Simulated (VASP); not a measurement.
# BAs (Imm2) in VASP: further runs

Runs on BAs. Level: r2SCAN. Tasks: single point.

All numbers are computed with VASP 6.6.1; they aren't measurements. Logs are shortened: lines on timing, memory, paths and dates and some standing lists are left out, and cuts for length are marked.

### 1 The cell of the first run

It takes space group Imm2 (No. 44, orthorhombic). The conventional cell has a = 3.348 Å, b = 3.382 Å, c = 4.793 Å, α = 90.00°, β = 90.00°, γ = 90.00°. Within 2.7 Å of B (site symmetry mm2) lie 4 As at 2.06 to 2.07 Å. As (site symmetry mm2) has 4 B at 2.06 to 2.07 Å within 2.7 Å.

### 2 Single point, r2SCAN, non-collinear spin, zero start, spin-orbit coupling

Contents of POSCAR:

```
BAs
1.0
   -0.0121574036      2.3795054711      2.3966876287
    2.3795054711     -0.0121574036      2.3966876287
    2.3673480675      2.3673480675      0.0000000000
B As
1 1
Direct
   -0.0004215647     -0.0004215647      0.0004215647
    0.2504215647      0.2504215647      0.2495784353
```

Contents of INCAR.step1:

```
ALGO = Normal
EDIFF = 1E-5
ENCUT = 550
GGA = PE
GGA_COMPAT = False
ISMEAR = 0
LASPH = True
LCHARG = False
LREAL = False
LSORBIT = True
LWAVE = True
MAGMOM = 0 0 0 0 0 0
NBANDS = 20
NELM = 200
PREC = Accurate
SIGMA = 0.01
```

Contents of INCAR.step2:

```
ALGO = Normal
EDIFF = 1E-6
ENCUT = 550
GGA_COMPAT = False
ISIF = 2
ISMEAR = 0
ISTART = 1
LASPH = True
LCHARG = False
LMIXTAU = True
LORBIT = 11
LORBMOM = True
LREAL = False
LSORBIT = True
LWAVE = False
MAGMOM = 0 0 0 0 0 0
METAGGA = R2SCAN
NBANDS = 20
NELM = 200
PREC = Accurate
SIGMA = 0.01
```

Contents of KPOINTS:

```
k-points
0
Gamma
  8 8 8
```

Potentials or basis: VASP PAW PBE potentials, release 64 (B, As).

Run with:

```sh
> cat potpaw_PBE.64/B/POTCAR potpaw_PBE.64/As/POTCAR > POTCAR
> cp INCAR.step1 INCAR
> mpirun -np 1 vasp_ncl > vasp.out
> cp INCAR.step2 INCAR
> mpirun -np 1 vasp_ncl > vasp.out
```

OUTCAR:

```text
EDIFF = 1E-6
   ENCUT = 550
   ISIF = 2
   ISMEAR = 0
   ISTART = 1
   LASPH = True
   LORBIT = 11
   LREAL = False
   LSORBIT = True
   METAGGA = R2SCAN
   NELM = 200
   PREC = Accurate

 ion  position               nearest neighbor table
   1  1.000  1.000  0.000-   2 2.06   2 2.06   2 2.07   2 2.07
   2  0.250  0.250  0.250-   1 2.06   1 2.06   1 2.07   1 2.07

  LATTYP: Found a body centered orthorhombic cell.
 ALAT       =     3.3479357439
 B/A-ratio  =     1.0102709050
 C/A-ratio  =     1.4317405184

  Lattice vectors:

 A1 = (   0.0121574036,  -2.3795054711,  -2.3966876287)
 A2 = (  -0.0121574036,   2.3795054711,  -2.3966876287)
 A3 = (   2.3795054711,  -0.0121574036,   2.3966876287)

Analysis of symmetry for initial positions (statically):
=====================================================================
 Subroutine PRICEL returns:
 Original cell was already a primitive cell.

 Routine SETGRP: Setting up the symmetry group for a
 body centered orthorhombic supercell.

 Subroutine GETGRP returns: Found  4 space group operations
 (whereof  4 operations were pure point group operations)
 out of a pool of  8 trial point group operations.

The static configuration has the point symmetry C_2v.

Analysis of symmetry for dynamics (positions and initial velocities):
=====================================================================
 Subroutine PRICEL returns:
 Original cell was already a primitive cell.

 Routine SETGRP: Setting up the symmetry group for a
 body centered orthorhombic supercell.

 Subroutine GETGRP returns: Found  4 space group operations
 (whereof  4 operations were pure point group operations)
 out of a pool of  8 trial point group operations.

The dynamic configuration has the point symmetry C_2v.

Analysis of structural, dynamic, and magnetic symmetry:
=====================================================================
 Subroutine PRICEL returns:
 Original cell was already a primitive cell.

 Routine SETGRP: Setting up the symmetry group for a
 body centered orthorhombic supercell.

 Subroutine GETGRP returns: Found  4 space group operations
 (whereof  4 operations were pure point group operations)
 out of a pool of  8 trial point group operations.

The overall configuration has the point symmetry C_2v.

 Subroutine INISYM returns: Found  4 space group operations
 (whereof  4 operations are pure point group operations),
 and found     1 'primitive' translations
[... 728 lines left out ...]
      1.18367      1.18367      1.20036        -0.000000     -0.000000      0.001885
 -----------------------------------------------------------------------------------
    total drift:                               -0.000000     -0.000000      0.000132

  FREE ENERGIE OF THE ION-ELECTRON SYSTEM (eV)
  ---------------------------------------------------
  free  energy   TOTEN  =       -22.2613782632 eV

  energy  without entropy=      -22.2613782632  energy(sigma->0) =      -22.26137826

 orbital moment (x)

 # of ion     p       d       tot
 ----------------------------------------
  1         0.000   0.000   0.000
  2         0.000   0.000   0.000
 ----------------------------------------
            0.000   0.000   0.000

 orbital moment (y)

 # of ion     p       d       tot
 ----------------------------------------
  1         0.000   0.000   0.000
  2         0.000  -0.000  -0.000
 ----------------------------------------
            0.000  -0.000  -0.000

 orbital moment (z)

 # of ion     p       d       tot
 ----------------------------------------
  1         0.000   0.000   0.000
  2         0.000   0.000   0.000
 ----------------------------------------
            0.000   0.000   0.000

 Spin-Orbit-Coupling matrix elements

 Ion:    1  E_soc:     -0.0000089
 l=   1
     0.0000000    -0.0000015    -0.0000015
    -0.0000015     0.0000000    -0.0000015
    -0.0000015    -0.0000015     0.0000000
 l=   2
     0.0000000     0.0000000     0.0000000     0.0000000     0.0000000
     0.0000000     0.0000000     0.0000000     0.0000000     0.0000000
     0.0000000     0.0000000     0.0000000     0.0000000     0.0000000
     0.0000000     0.0000000     0.0000000     0.0000000     0.0000000
     0.0000000     0.0000000     0.0000000     0.0000000     0.0000000
 l=   3
     0.0000000     0.0000000     0.0000000     0.0000000     0.0000000     0.0000000     0.0000000
     0.0000000     0.0000000     0.0000000     0.0000000     0.0000000     0.0000000     0.0000000
     0.0000000     0.0000000     0.0000000     0.0000000     0.0000000     0.0000000     0.0000000
     0.0000000     0.0000000     0.0000000     0.0000000     0.0000000     0.0000000     0.0000000
     0.0000000     0.0000000     0.0000000     0.0000000     0.0000000     0.0000000     0.0000000
     0.0000000     0.0000000     0.0000000     0.0000000     0.0000000     0.0000000     0.0000000
     0.0000000     0.0000000     0.0000000     0.0000000     0.0000000     0.0000000     0.0000000

 Ion:    2  E_soc:     -0.0204614
 l=   1
     0.0000000    -0.0033814    -0.0033888
    -0.0033814     0.0000000    -0.0033814
    -0.0033888    -0.0033814     0.0000000
 l=   2
     0.0000000    -0.0000133     0.0000000    -0.0000133    -0.0000129
    -0.0000133     0.0000000    -0.0000098    -0.0000135    -0.0000032
     0.0000000    -0.0000098     0.0000000    -0.0000098     0.0000000
    -0.0000133    -0.0000135    -0.0000098     0.0000000    -0.0000032
    -0.0000129    -0.0000032     0.0000000    -0.0000032     0.0000000
 l=   3
     0.0000000     0.0000000     0.0000000     0.0000000     0.0000000     0.0000000     0.0000000
     0.0000000     0.0000000     0.0000000     0.0000000     0.0000000     0.0000000     0.0000000
     0.0000000     0.0000000     0.0000000     0.0000000     0.0000000     0.0000000     0.0000000
     0.0000000     0.0000000     0.0000000     0.0000000     0.0000000     0.0000000     0.0000000
     0.0000000     0.0000000     0.0000000     0.0000000     0.0000000     0.0000000     0.0000000
     0.0000000     0.0000000     0.0000000     0.0000000     0.0000000     0.0000000     0.0000000
     0.0000000     0.0000000     0.0000000     0.0000000     0.0000000     0.0000000     0.0000000

 total charge

# of ion       s       p       d       tot
------------------------------------------
    1        0.669   1.171   0.000   1.840
    2        1.171   1.700   0.093   2.965
--------------------------------------------------
tot          1.841   2.871   0.093   4.805

 magnetization (x)

# of ion       s       p       d       tot
------------------------------------------
    1        0.000   0.000   0.000   0.000
    2        0.000   0.000   0.000   0.000
--------------------------------------------------
tot          0.000   0.000   0.000   0.000

 magnetization (y)

# of ion       s       p       d       tot
------------------------------------------
    1        0.000   0.000   0.000   0.000
    2        0.000   0.000  -0.000  -0.000
--------------------------------------------------
tot          0.000   0.000  -0.000   0.000

 magnetization (z)

# of ion       s       p       d       tot
------------------------------------------
    1        0.000   0.000   0.000   0.000
    2        0.000   0.000   0.000   0.000
--------------------------------------------------
tot          0.000   0.000   0.000   0.000
```

OSZICAR.step1:

```text
N       E                     dE             d eps       ncg     rms          rms(c)
DAV:   1     0.182104886079E+02    0.18210E+02   -0.34017E+03  6560   0.738E+02
DAV:   2    -0.107121750680E+02   -0.28923E+02   -0.26633E+02  8844   0.135E+02
DAV:   3    -0.120522307651E+02   -0.13401E+01   -0.13251E+01  8092   0.249E+01
DAV:   4    -0.120579092126E+02   -0.56784E-02   -0.56767E-02  7892   0.184E+00
DAV:   5    -0.120579219297E+02   -0.12717E-04   -0.12717E-04  7608   0.947E-02    0.496E+00
DAV:   6    -0.114748926100E+02    0.58303E+00   -0.39955E-01  7404   0.566E+00    0.241E+00
DAV:   7    -0.114174064125E+02    0.57486E-01   -0.14759E-01  8076   0.272E+00    0.994E-01
DAV:   8    -0.114104301393E+02    0.69763E-02   -0.16219E-02  7364   0.965E-01    0.116E-01
DAV:   9    -0.114103510571E+02    0.79082E-04   -0.94102E-04  7572   0.265E-01    0.603E-02
DAV:  10    -0.114105075709E+02   -0.15651E-03   -0.20183E-04  7396   0.966E-02    0.409E-02
DAV:  11    -0.114105337659E+02   -0.26195E-04   -0.19614E-05  7676   0.356E-02    0.140E-02
DAV:  12    -0.114105344168E+02   -0.65087E-06   -0.85077E-07  4580   0.758E-03
   1 F= -.11410534E+02 E0= -.11410534E+02  d E =-.244212E-63  mag=    -0.0000     0.0000    -0.0000
```

Wall time 35 min (1 thread of Oxide Virtual Turin-like, shared host); peak memory 0.34 GiB.

Results:

* Free energy: -22.2614 eV
* Pressure: 1.5 GPa
* Net moment: 0.00 μB per cell
* Valence electrons inside the program's atomic spheres: B 1.84; As 2.96

Moments on the atoms (μB; x, y, z):
```
B   0.00 0.00 0.00
As  0.00 0.00 0.00
```

Caveat: the PAW data sets were made with another functional, which shifts forces and pressure a little.

### 3 Single point, r2SCAN, non-collinear spin, zero start, spin-orbit coupling

POSCAR is that of step 2.

Contents of INCAR.step1:

```
SYSTEM = BAs
  PREC = Accurate
  ENCUT = 550
  ISMEAR = 0
  SIGMA = 0.01
  LREAL = .False.
  LASPH = .True.
  NELM = 200
  MAGMOM = 0 0 0 0 0 0
  LSORBIT = .True.
  GGA_COMPAT = .False.
  NBANDS = 20
  GGA = PE
  ALGO = Normal
  EDIFF = 1E-5
  LWAVE = .True.
  LCHARG = .False.
```

Contents of INCAR.step2:

```
SYSTEM = BAs
  PREC = Accurate
  ENCUT = 550
  EDIFF = 1E-6
  ISMEAR = 0
  SIGMA = 0.01
  LREAL = .False.
  LASPH = .True.
  NELM = 200
  ALGO = Normal
  ISIF = 2
  LWAVE = .False.
  LCHARG = .True.
  MAGMOM = 0 0 0 0 0 0
  LORBIT = 11
  LSORBIT = .True.
  GGA_COMPAT = .False.
  LORBMOM = .True.
  METAGGA = R2SCAN
  LMIXTAU = .True.
  LVHAR = .True.
  NBANDS = 20
  ISTART = 1
```

Contents of KPOINTS:

```
Automatic mesh
0
Gamma
  8 8 8
  0 0 0
```

Potentials or basis: VASP PAW PBE potentials, release 64 (B, As).

Run with:

```sh
> cat potpaw_PBE.64/B/POTCAR potpaw_PBE.64/As/POTCAR > POTCAR
> cp INCAR.step1 INCAR
> mpirun -np 1 vasp_ncl > vasp.out
> cp INCAR.step2 INCAR
> mpirun -np 1 vasp_ncl > vasp.out
```

Run time: 38 min. Hardware: 1 thread of Oxide Virtual Turin-like, shared host; peak memory 0.34 GiB.

The run converged. Its results:

```yaml
Free_energy: -22.2614 eV
Pressure: 1.5 GPa
Net_moment: 0.00 μB per cell
Valence_electrons_inside_the_program's_atomic_spheres: B 1.84; As 2.96
```

Stress tensor (GPa, compression positive):
```
2.03 1.66 0.00
1.66 2.03 0.00
0.00 0.00 0.38
```

Moments on the atoms (μB; x, y, z):
```
B   0.00 0.00 0.00
As  0.00 0.00 0.00
```

Caveat: the PAW data sets were made with another functional, which shifts forces and pressure a little.
